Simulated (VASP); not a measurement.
# AlN (F-43m) in VASP: G0W0 quasiparticle levels with LDA

Aim: the G0W0 quasiparticle levels of AlN with LDA.

Program: VASP 6.6.1. These are calculated values, not measurements. Logs are shortened: lines on timing, memory, paths and dates and some standing lists are left out, and cuts for length are marked.

**1. The cell of the first run**

The structure is cubic, space group F-43m (No. 216). Conventional cell: a = 4.370 Å, b = 4.370 Å, c = 4.370 Å, α = 90.00°, β = 90.00°, γ = 90.00°. Within 2.5 Å of Al (site symmetry -43m) lie 4 N at 1.89 Å. N (site symmetry -43m) has 4 Al at 1.89 Å within 2.5 Å.

**2. G0W0 quasiparticle levels, LDA**

Contents of POSCAR:

```
AlN
1.0
    0.0000000000      2.1848764125      2.1848764125
    2.1848764125      0.0000000000      2.1848764125
    2.1848764125      2.1848764125      0.0000000000
Al N
1 1
Direct
    0.0000000000      0.0000000000      0.0000000000
    0.2500000000      0.2500000000      0.2500000000
```

Contents of INCAR.step1:

```
PREC = Accurate ; ENCUT = 500
EDIFF = 1E-8 ; ISMEAR = 0
SIGMA = 0.01 ; LREAL = F
LASPH = T ; NELM = 80
ALGO = Normal ; LWAVE = T
LCHARG = F
```

Contents of INCAR.step2:

```
PREC = Accurate ; ENCUT = 500
EDIFF = 1E-8 ; ISMEAR = 0
SIGMA = 0.01 ; LREAL = F
LASPH = T ; NELM = 1
ALGO = Exact ; LWAVE = T
LCHARG = F ; NBANDS = 58
LOPTICS = T ; ISTART = 1
```

Contents of INCAR.step3:

```
PREC = Accurate ; ENCUT = 500
EDIFF = 1E-8 ; ISMEAR = 0
SIGMA = 0.01 ; LREAL = F
LASPH = T ; ALGO = EVGW0
LWAVE = F ; LCHARG = F
NELMGW = 1 ; NBANDS = 58
ENCUTGW = 60 ; NOMEGA = 48
PRECFOCK = Fast ; ISTART = 1
NBANDSGW = 12
```

Contents of KPOINTS:

```
regular mesh
0
Gamma
  6 6 6
```

Potentials or basis: VASP PAW LDA potentials, release 64 (Al_GW, N_GW).

Started as:

```bash
cat potpaw_LDA.64/Al_GW/POTCAR potpaw_LDA.64/N_GW/POTCAR > POTCAR
cp INCAR.step1 INCAR
mpirun -np 1 vasp_std > vasp.out
cp INCAR.step2 INCAR
mpirun -np 1 vasp_std > vasp.out
cp INCAR.step3 INCAR
mpirun -np 1 vasp_std > vasp.out
```

OUTCAR:

```text
PREC = Accurate
   ENCUT = 500
   EDIFF = 1E-8
   ISMEAR = 0
   LREAL = F
   LASPH = T
   NELMGW = 1
   ENCUTGW = 60
   PRECFOCK = Fast
   ISTART = 1

 ion  position               nearest neighbor table
   1  0.000  0.000  0.000-   2 1.89   2 1.89   2 1.89   2 1.89
   2  0.250  0.250  0.250-   1 1.89   1 1.89   1 1.89   1 1.89

  LATTYP: Found a face centered cubic cell.
 ALAT       =     4.3697528250

  Lattice vectors:

 A1 = (   0.0000000000,   2.1848764125,   2.1848764125)
 A2 = (   2.1848764125,   0.0000000000,   2.1848764125)
 A3 = (   2.1848764125,   2.1848764125,   0.0000000000)

Analysis of symmetry for initial positions (statically):
=====================================================================
 Subroutine PRICEL returns:
 Original cell was already a primitive cell.

 Routine SETGRP: Setting up the symmetry group for a
 face centered cubic supercell.

 Subroutine GETGRP returns: Found 24 space group operations
 (whereof 24 operations were pure point group operations)
 out of a pool of 48 trial point group operations.

The static configuration has the point symmetry T_d .

Analysis of symmetry for dynamics (positions and initial velocities):
=====================================================================
 Subroutine PRICEL returns:
 Original cell was already a primitive cell.

 Routine SETGRP: Setting up the symmetry group for a
 face centered cubic supercell.

 Subroutine GETGRP returns: Found 24 space group operations
 (whereof 24 operations were pure point group operations)
 out of a pool of 48 trial point group operations.

The dynamic configuration has the point symmetry T_d .

 Subroutine INISYM returns: Found 24 space group operations
 (whereof 24 operations are pure point group operations),
 and found     1 'primitive' translations

----------------------------------------------------------------------------------------

                                     Primitive cell

  volume of cell :      20.8598

  direct lattice vectors                    reciprocal lattice vectors
     0.000000000  2.184876412  2.184876412    -0.228845896  0.228845896  0.228845896
     2.184876412  0.000000000  2.184876412     0.228845896 -0.228845896  0.228845896
     2.184876412  2.184876412  0.000000000     0.228845896  0.228845896 -0.228845896

  length of vectors
     3.089881855  3.089881855  3.089881855     0.396372719  0.396372719  0.396372719

  position of ions in fractional coordinates (direct lattice)
     0.000000000  0.000000000  0.000000000
     0.250000000  0.250000000  0.250000000

  ion indices of the primitive-cell ions
   primitive index   ion index
                 1           1
                 2           2

----------------------------------------------------------------------------------------

 KPOINTS: regular mesh

Automatic generation of k-mesh.
 Grid dimensions read from file:
 generate k-points for:    6    6    6

 Generating k-lattice:

  Cartesian coordinates                     Fractional coordinates (reciprocal lattice)
    -0.038140983  0.038140983  0.038140983     0.166666667  0.000000000  0.000000000
     0.038140983 -0.038140983  0.038140983     0.000000000  0.166666667  0.000000000
     0.038140983  0.038140983 -0.038140983     0.000000000  0.000000000  0.166666667

  Length of vectors
     0.066062120  0.066062120  0.066062120

  Shift w.r.t. Gamma in fractional coordinates (k-lattice)
     0.000000000  0.000000000  0.000000000

 Subroutine IBZKPT returns following result:
 ===========================================

 Found     16 irreducible k-points:

 Following reciprocal coordinates:
            Coordinates               Weight
  0.000000  0.000000  0.000000      1.000000
  0.166667  0.000000  0.000000      8.000000
  0.333333  0.000000  0.000000      8.000000
  0.500000  0.000000  0.000000      4.000000
  0.166667  0.166667  0.000000      6.000000
  0.333333  0.166667  0.000000     24.000000
[... 8 lines left out ...]
 -0.333333  0.333333  0.166667     24.000000
 -0.333333  0.500000  0.166667     12.000000
   k-points           NKPTS =     16   k-points in BZ     NKDIM =    216   number of bands    NBANDS=     58
   number of dos      NEDOS =    301   number of ions     NIONS =      2
   total plane-waves  NPLWV =  13824
   dimension x,y,z NGX =    24 NGY =   24 NGZ =   24
   dimension x,y,z NGXF=    48 NGYF=   48 NGZF=   48
   ions per type =               1   1
   NGX,Y,Z   is equivalent  to a cutoff of  12.91, 12.91, 12.91 a.u.
   NGXF,Y,Z  is equivalent  to a cutoff of  25.83, 25.83, 25.83 a.u.
 SYSTEM =  unknown system
   PREC   = accura    normal or accurate (medium, high low for compatibility)
   ISTART =      1    job   : 0-new  1-cont  2-samecut
   ICHARG =      0    charge: 1-file 2-atom 10-const
   ISPIN  =      1    spin polarized calculation?
   LNONCOLLINEAR =      F non collinear calculations
   LSORBIT =      F    spin-orbit coupling
   LASPH  =      T    aspherical Exc in radial PAW
   ENCUT  =  500.0 eV  36.75 Ry    6.06 a.u.   5.63  5.63  5.63*2*pi/ulx,y,z
   NELM   =     60;   NELMIN=  2; NELMDL=  0     # of ELM steps
   EDIFF  = 0.1E-07   stopping-criterion for ELM
   LREAL  =      F    real-space projection
   EDIFFG = 0.1E-06   stopping-criterion for IOM
   NSW    =      0    number of steps for IOM
   IBRION =     -1    ionic relax: 0-MD 1-quasi-New 2-CG
   NFREE  =      0    steps in history (QN), initial steepest desc. (CG)
   ISIF   =      0    stress and relaxation
   ISYM   =      3    0-nonsym 1-usesym 2-fastsym
   POTIM  = 0.5000    time-step for ionic-motion
   TEBEG  =    0.0;   TEEND  =   0.0 temperature during run
   PSTRESS=    0.0 pullay stress
   NELECT =       8.0000    total number of electrons
   NUPDOWN=      -1.0000    fix difference up-down
   EMIN   =  10.00;   EMAX   =-10.00  energy-range for DOS
   EFERMI =   0.00;   METHOD = LEGACY
   ISMEAR =     0;   SIGMA  =   0.01  broadening in eV -4-tet -1-fermi 0-gaus
   EFERMI_NEDOS =   21; number of points for ismear=-14 and -15
   IALGO  =     38    algorithm
   IMIX   =      4    mixing-type and parameters
     AMIX     =   0.40;   BMIX     =  1.00
     AMIX_MAG =   1.60;   BMIX_MAG =  1.00
  volume/ion in A,a.u.               =      10.43        70.38
  Fermi-wavevector in a.u.,A,eV,Ry     =   1.189418  2.247675 19.248378  1.414716
  Thomas-Fermi vector in A             =   2.325526
   LORBIT       =      0    0 simple, 1 ext, 2 COOP (PROOUT), +10 PAW based schemes
   GGA     = CA    functional components
   LHFCALC =     T    Hartree Fock is set to
   PRECFOCK=fast      Normal, Fast or Accurate (Low or Medium for compatibility)
   ENCUT4O =  -1.0   cutoff for four orbital integrals eV
   NKREDX  =     1    reduce k-point grid by
   NKREDY  =     1    reduce k-point grid by
   NKREDZ  =     1    reduce k-point grid by
   AEXX    =    1.0000 exact exchange contribution
   HFSCREEN=    0.0000 screening length (either q_TF or 0.3 A-1)
   HFSCREENC=   0.0000 screening length for correlation (either q_TF or 0.3 A-1)
   ENCUTFOCK=  -1.0 apply spherical cutoff to Coloumb kernel
   IVDW    =     0    specifies the selected vdW correction
   LEPSILON=     F    determine dielectric tensor
   LRPA    =     F    only Hartree local field effects (RPA)
   LRPAFORCE           =     F    calculate RPA forces
   ENCUTGW             =  60.0    cutoff for response function in eV
   ENCUTGWSOFT         =  48.0    soft cutoff for Coulomb kernel in GW response function in eV
   ENCUTLF             =  -1.0    cutoff for local field effects
   NELMGW              =     1    number of iterations in solving QP/BSE equation
   NELMHF              =     1    number of iterations in the inner HF iteration
   NKREDLFX            =     1    NKREDLFY  =   1   NKREDLFZ  =   1
 non-spin polarized calculation
 Gauss-broadening in eV      SIGMA  =   0.01
  energy-cutoff  :      500.00
  volume of cell :       20.86
 maximum number of plane-waves:       544
 NGX is ok and might be reduce to    24
  NGX = 14; NGY = 14; NGZ = 14
   NGX = 11   NGY = 11   NGZ = 11
 maximum number of plane-waves:        26
 NGX is ok and might be reduce to    10

 QP shifts <psi_nk| G(iteration)W_0 |psi_nk>: iteration 1
 for sc-GW calculations column KS-energies equals QP-energies in previous step
 and V_xc(KS)=  KS-energies - (<T + V_ion + V_H > + <T+V_H+V_ion>^1  + <V_x>^1)

 k-point   1 :       0.0000    0.0000    0.0000
  band No.  KS-energies  QP-energies   sigma(KS)   V_xc(KS)     V^pw_x(r,r')   Z            occupation Imag(sigma)

      1      -9.9939     -11.2632     -16.4187     -14.6763     -24.5625       0.7285       2.0000       1.2333
      2       4.8268       4.5370     -17.2594     -16.8890     -20.7078       0.7825       2.0000       0.0957
      3       4.8268       4.5370     -17.2594     -16.8890     -20.7078       0.7825       2.0000       0.0957
      4       4.8268       4.5370     -17.2594     -16.8890     -20.7078       0.7825       2.0000       0.0957
      5       9.0474       9.9089     -11.7188     -12.7799      -7.9522       0.8119       0.0000      -0.0683
      6      17.1399      18.5884      -8.9592     -10.7686      -4.0554       0.8006       0.0000      -0.1289
      7      17.1399      18.5884      -8.9592     -10.7686      -4.0554       0.8006       0.0000      -0.1289
      8      17.1399      18.5884      -8.9592     -10.7686      -4.0554       0.8006       0.0000      -0.1289
      9      22.3357      23.8000      -9.0212     -10.8669      -3.6719       0.7934       0.0000      -0.2943
     10      22.3357      23.8000      -9.0212     -10.8669      -3.6719       0.7934       0.0000      -0.2943
     11      23.7179      24.6997      -8.8969     -10.1439      -2.6178       0.7874       0.0000      -0.7494
     12      23.7179      24.6997      -8.8969     -10.1439      -2.6178       0.7874       0.0000      -0.7494

 k-point   2 :       0.1667    0.0000    0.0000
  band No.  KS-energies  QP-energies   sigma(KS)   V_xc(KS)     V^pw_x(r,r')   Z            occupation Imag(sigma)
[... 225 lines left out ...]
      1      -7.1738      -8.3525     -18.2897     -16.6436     -26.0665       0.7161       2.0000       0.7733
      2       0.4650      -0.2966     -14.8855     -13.8596     -19.0119       0.7424       2.0000       0.1745
      3       2.0110       1.3363     -15.5189     -14.6332     -19.2935       0.7617       2.0000       0.1294
      4       2.2896       1.6419     -15.0694     -14.2255     -18.5451       0.7676       2.0000       0.1169
      5       9.9871      11.0250     -10.2097     -11.4936      -6.4584       0.8084       0.0000      -0.0730
      6      14.9404      16.3506      -9.9009     -11.6496      -5.4337       0.8064       0.0000      -0.0970
      7      17.6265      18.9576      -9.7797     -11.4771      -4.3068       0.7842       0.0000      -0.2429
      8      17.6360      19.5257     -12.1569     -14.6166      -6.8906       0.7682       0.0000      -0.1968
      9      21.1133      22.6701     -10.1971     -12.2661      -4.0259       0.7524       0.0000      -0.3941
     10      24.7760      26.1531      -9.0972     -10.8677      -2.9623       0.7778       0.0000      -0.5376
     11      29.1616      31.0398     -10.6459     -13.0453      -4.0207       0.7828       0.0000      -0.9768
     12      30.3047      32.1466     -10.3700     -12.6787      -4.0987       0.7978       0.0000      -0.9713
```

It took 1.8 min on 1 thread of Intel Xeon Platinum 8488C (Sapphire Rapids), shared host; peak memory 0.28 GiB.

What came out:

* Quasiparticle gap: 4.29 eV
* Least direct quasiparticle gap: 5.37 eV
* Band gap of the starting levels on the mesh: 3.22 eV
* Least direct gap of the starting levels on the mesh: 4.22 eV

Caveat: the k points lie up to 0.42 Å⁻¹ apart; bands, screening cutoff and mesh are small and nothing is extrapolated, so the quasiparticle values aren't converged.
